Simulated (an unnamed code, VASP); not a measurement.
**Two plane-wave programs on TiIn2**

File INCAR:

```
PREC = Accurate
ENCUT = 500
EDIFF = 1E-6
ISMEAR = 0
SIGMA = 0.1
LREAL = False
LASPH = True
NELM = 200
ALGO = Normal
ISIF = 2
LWAVE = False
LCHARG = False
ISPIN = 2
MAGMOM = 1 0 0
LORBIT = 11
LMAXMIX = 4
GGA = PE
NBANDS = 30
GGA_COMPAT = False
```

File KPOINTS:

```
regular mesh
0
Gamma
  4 4 4
```

Contents of POSCAR:

```
TiIn2
1.0
    0.0000000000      3.3353189219      3.3353189219
    3.3353189219      0.0000000000      3.3353189219
    3.3353189219      3.3353189219      0.0000000000
Ti In
1 2
Direct
    0.5000000000      0.5000000000      0.5000000000
    0.2500000000      0.2500000000      0.2500000000
    0.7500000000      0.7500000000      0.7500000000
```

Input for the unnamed code:

```yaml
crystal:
  lattice:
    - [0.0, 3.3353189219, 3.3353189219]
    - [3.3353189219, 0.0, 3.3353189219]
    - [3.3353189219, 3.3353189219, 0.0]
  atoms:
    - { symbol: Ti, position: [0.5, 0.5, 0.5], spin: 1.0 }
    - { symbol: In, position: [0.25, 0.25, 0.25] }
    - { symbol: In, position: [0.75, 0.75, 0.75] }
basis:
  ecutwfc: 420
kpoints:
  mp_grid: { grid: [4, 4, 4] }
hamiltonian:
  xc: pbe
scf:
  occupations: { method: gaussian, width: 0.1 }
  lower_state_search: "off"
output:
  forces: true
  stress: true
  eigenvalues: true
  populations: true
magnetization:
  spin_polarized: true
```

Alike in both runs: task single point; functional PBE; k mesh 4 × 4 × 4; occupations gaussian, width 0.1 eV; collinear spin.

|  | VASP | unnamed code |
| --- | --- | --- |
| version | VASP 6.6.1 | unnamed code |
| potentials or method | VASP PAW PBE potentials, release 64 (Ti_sv, In_d) | scalar-relativistic, plane waves, PAW |
| plane-wave cutoff (eV) | 500 | 420 |
| valence electrons in the cell | 38 | 38 |

|  | VASP | unnamed code | unnamed code less VASP |
| --- | --- | --- | --- |
| gap on the k mesh at the Fermi level (eV) | none | none | - |
| pressure (GPa) | -0.1 | 0.0 | +0.03 |
| net moment per atom (μB) | 0.00 | 0.00 | -0.001 |

A gap of «none» marks a metal or a gap that the smearing closes. With one functional, cell and mesh, what is left measures potentials, basis and numerics. The unnamed code's warnings: seeded moment not kept.

The k mesh is coarse, so the values compare programs but aren't converged.

How long it took:

- unnamed code: 5.1 s of wall time on 1 thread of an Intel Xeon Platinum 8175M (Skylake/Cascade Lake), started by `dft run input.yaml --threads 1 --pin off --max-ram 2560MiB --backend cpu --events-out ev --progress --plain --runs-dir out`.

Each run was timed once on a host shared with other jobs, which can slow it. A time includes anything else that the run computed. The unnamed code was a development build. These times show the scale of the cost.
